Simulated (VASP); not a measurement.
NiCl:

```
Ni Cl
1.0
     3.31054    0.00000    0.00000
     0.00000    3.31054    0.00000
     0.00000    0.00000    3.31054
Ni Cl
1 1
Direct
  0.50000 0.50000 0.50000
  0.00000 0.00000 0.00000
```

| Item | Value |
| --- | --- |
| Program | VASP 6.6.1 |
| Task | relaxation of cell and atoms |
| Functional | r2SCAN |
| Potentials or basis | VASP PAW PBE potentials, release 64 (Ni, Cl) |
| Cutoff | 660 eV |
| k mesh | 5 × 5 × 5 |
| Occupations | fermi-dirac, width 0.1 eV |
| Spin | no spin polarisation |

At the start: pressure -10.3 GPa; volume 18.14 Å³/atom.

**Question.** How do energy, volume and symmetry change on relaxing?

**Answer.** Over 4 steps the energy falls by 155.5 meV/atom and the volume is 14.32 Å³/atom (-21.0 %); space group Pm-3m (No. 221, to 0.1 Å) before and after.

Step by step:
```
step  energy change (eV)  largest force (eV/Å)  pressure (GPa)  volume (Å³)
   1              0.0000                0.0000          -10.27        36.28
   2             -0.2855                0.0000           -4.23        30.51
   3             -0.3108                0.0000           -0.43        28.83
   4             -0.3110                0.0000            0.09        28.65
```

Final structure:
```xyz
2
Lattice="3.0599 0.0000 0.0000 0.0000 3.0599 0.0000 0.0000 0.0000 3.0599" Properties=species:S:1:pos:R:3 pbc="T T T"
Ni    1.5299    1.5299    1.5299
Cl    0.0000    0.0000    0.0000
```

Caveat: the k points lie up to 0.41 Å⁻¹ apart in the final cell, too coarse for converged energies and pressures of a metal; the volume moved by over 15 % at a fixed basis, so the end points are rough; the PAW data sets were made with another functional, which shifts forces and pressure a little; an odd number of electrons without spin polarisation forces a metal; a magnetic or distorted state may lie lower; the run has no spin polarisation.

Timing: the r2SCAN cell relaxation behind this (2 atoms in its input) took 4.6 min on one MPI rank of Intel Xeon 8259CL. Command: `mpirun -np 1 vasp_std > vasp.out`. The host was shared, so the time is rough.
